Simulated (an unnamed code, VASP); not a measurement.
# One calculation of MgCd3Te4, two programs

```xyz
8
Lattice="4.6606 0.0000 0.0000 -2.3303 4.0362 0.0000 0.0000 0.0000 15.2377" Properties=species:S:1:pos:R:3 pbc="T T T"
Mg    0.0000    2.6908    7.5774
Cd    0.0000    2.6908   15.2215
Cd    2.3303    1.3454    3.8302
Cd    2.3303    1.3454   11.3849
Te    0.0000    2.6908    2.8543
Te    0.0000    2.6908   10.4059
Te    2.3303    1.3454    6.6995
Te    2.3303    1.3454   14.2528
```

Alike in both runs: task single point; functional r2SCAN; k mesh 6 × 6 × 2; occupations gaussian, width 0.02 eV; no spin polarisation.

|  | VASP | unnamed code |
| --- | --- | --- |
| version | VASP 6.6.1 | unnamed code |
| potentials or method | VASP PAW PBE potentials, release 64 (Mg, Cd, Te) | scalar-relativistic, plane waves, PAW |
| plane-wave cutoff (eV) | 660 | 500 |
| valence electrons in the cell | 62 | 134 |

|  | VASP | unnamed code | unnamed code less VASP |
| --- | --- | --- | --- |
| gap on the k mesh at the Fermi level (eV) | 1.41 | 1.42 | +0.009 |
| least direct gap on the mesh (eV) | 1.41 | 1.42 | +0.009 |

VASP's potentials were made for PBE, not for r2SCAN. VASP's potentials hold 62 valence electrons a cell and the unnamed code's 134, so a difference there can come from the potentials and not from the codes.

Spin-orbit coupling is off throughout.

Cost of the runs:

|  | VASP | unnamed code |
| --- | --- | --- |
| wall time | not given | 35 s |
| run on | 1 core | 4 threads |
| processor | virtual AMD Turin | Intel Xeon Platinum 8488C (Sapphire Rapids) |
| launch command | `mpirun -np 1 vasp_std > vasp.out` | `dft run input.yaml --threads 4 --pin off --max-ram 8192MiB --backend cpu --events-out ev --progress --plain --runs-dir out` |

Each time is that of a single run on a host shared with other jobs, which can slow it. A run may also have computed things that aren't shown. The unnamed code was a development build. These times show the scale of the cost.
